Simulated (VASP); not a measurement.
Input of a VASP 6.6.1 run:

INCAR

```
SYSTEM = GaN
PREC = Accurate
ENCUT = 600
EDIFF = 1E-6
ISMEAR = 0
SIGMA = 0.01
LREAL = .FALSE.
LASPH = .TRUE.
NELM = 120
ALGO = Normal
ISIF = 2
LWAVE = .FALSE.
LCHARG = .TRUE.
GGA = PE
LELF = .TRUE.
LVHAR = .TRUE.
NBANDS = 16
GGA_COMPAT = .FALSE.
```

File KPOINTS:

```
Automatic mesh
0
G
  5 5 5
  0 0 0
```

POSCAR

```
GaN
1.0
    0.0000000000      2.2535005000      2.2535005000
    2.2535005000      0.0000000000      2.2535005000
    2.2535005000      2.2535005000      0.0000000000
Ga N
1 1
Direct
    0.0000000000      0.0000000000      0.0000000000
    0.2500000000      0.2500000000      0.2500000000
```

Potentials or basis: VASP PAW PBE potentials, release 64 (Ga_d, N).

Run with:

```bash
$ cat potpaw_PBE.64/Ga_d/POTCAR potpaw_PBE.64/N/POTCAR > POTCAR
$ mpirun -np 1 vasp_std > vasp.out
```

Task: What does it give for the band gap on the k mesh?

Result: 1.72 eV.

Task: What does it give for the pressure?

Result: 4.9 GPa.

Caveat: the k points lie up to 0.48 Å⁻¹ apart.

The PBE single point behind this (2 atoms in its input) took 8.2 s on one MPI rank of Intel Xeon Platinum 8259CL (Skylake/Cascade Lake). The host was shared, so the time is rough.
